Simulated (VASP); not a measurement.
Write the native input for VASP 6.6.1 that does the following.

- Task: single point
- Functional: PBEsol
- Potentials or basis: VASP PAW PBE potentials, release 64 (Se)
- Cutoff: 500 eV
- k mesh: 15 × 15 × 15
- Occupations: gaussian, width 0.1 eV
- Spin: no spin polarisation
- Dipole correction: no
- Further INCAR settings: ALGO = Normal; EDIFF = 1e-06; NBANDS = 9

The structure of Se lies in POSCAR:

```
Se
1.0
    2.0226798190      1.1677947380      1.3858575700
   -2.0226798190      1.1677947380      1.3858575700
    0.0000000000     -2.3355894759      1.3858575701
Se
1
Direct
    0.0000000000      0.0000000000      0.0000000000
```

One way to write it, as run:

INCAR

```
SYSTEM = Se
  ALGO = Normal
  EDIFF = 1E-6
  ENCUT = 500
  GGA = PS
  GGA_COMPAT = .False.
  ISIF = 2
  ISMEAR = 0
  LASPH = .True.
  LCHARG = .True.
  LELF = .True.
  LREAL = .False.
  LVHAR = .True.
  LWAVE = .False.
  NBANDS = 9
  NELM = 120
  PREC = Accurate
  SIGMA = 0.1
```

KPOINTS

```
k-points
0
Gamma
  15 15 15
  0 0 0
```

Potentials or basis: VASP PAW PBE potentials, release 64 (Se).

The run is started by

```sh
$ cat potpaw_PBE.64/Se/POTCAR > POTCAR
$ mpirun -np 1 vasp_std > vasp.out
```

It gave:

* Pressure: 7.6 GPa
* Band gap on the k mesh: zero (bands 3 and 4 overlap by 5.95 eV)

Caveat: the cell stands under pressure; the PAW data sets were made with another functional, which shifts forces and pressure a little.

It took 23 s on 1 thread of Intel Xeon 8481C, with other jobs on the host, peak memory 0.16 GiB.
